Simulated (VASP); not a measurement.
Here is a VASP 6.6.1 calculation.

The input INCAR:

```
SYSTEM = BiTe
ALGO = Normal ; EDIFF = 1E-6
ENCUT = 500 ; GGA = PE
GGA_COMPAT = .FALSE. ; ISIF = 2
ISMEAR = 0 ; LASPH = .TRUE.
LCHARG = .FALSE. ; LREAL = .FALSE.
LWAVE = .FALSE. ; NBANDS = 18
NELM = 120 ; PREC = Accurate
SIGMA = 0.1
```

Contents of KPOINTS:

```
k-points
0
G
  6 6 6
  0 0 0
```

Contents of POSCAR:

```
BiTe
1.0
    2.5528756048      1.4739034176      3.4955242228
   -2.5528756048      1.4739034176      3.4955242228
    0.0000000000     -2.9478068353      3.4955242228
Bi Te
1 1
Direct
    0.5000000000      0.5000000000      0.5000000000
    0.0000000000      0.0000000000      0.0000000000
```

Potentials or basis: VASP PAW PBE potentials, release 64 (Bi_d, Te).

Run with:

```sh
$ cat potpaw_PBE.64/Bi_d/POTCAR potpaw_PBE.64/Te/POTCAR > POTCAR
$ mpirun -np 1 vasp_std > vasp.out
```

Problem. What does it give for the pressure?

Solution. -5.3 GPa.

Problem. What does it give for the band gap on the k mesh?

Solution. Zero (an odd number of electrons rules out a gap without spin polarisation).

Stress tensor (GPa, compression positive):
```
-5.83  0.00  0.00
 0.00 -5.83  0.00
 0.00  0.00 -4.27
```

Caveat: the cell stands under tension; spin-orbit coupling is left out, which moves the levels of the heavy elements; an odd number of electrons without spin polarisation forces a metal; a magnetic or distorted state may lie lower.

The PBE single point behind this (2 atoms in its input) took 38 s of wall time on one MPI rank of AMD EPYC (Zen 3). The host was shared, so the time is rough.
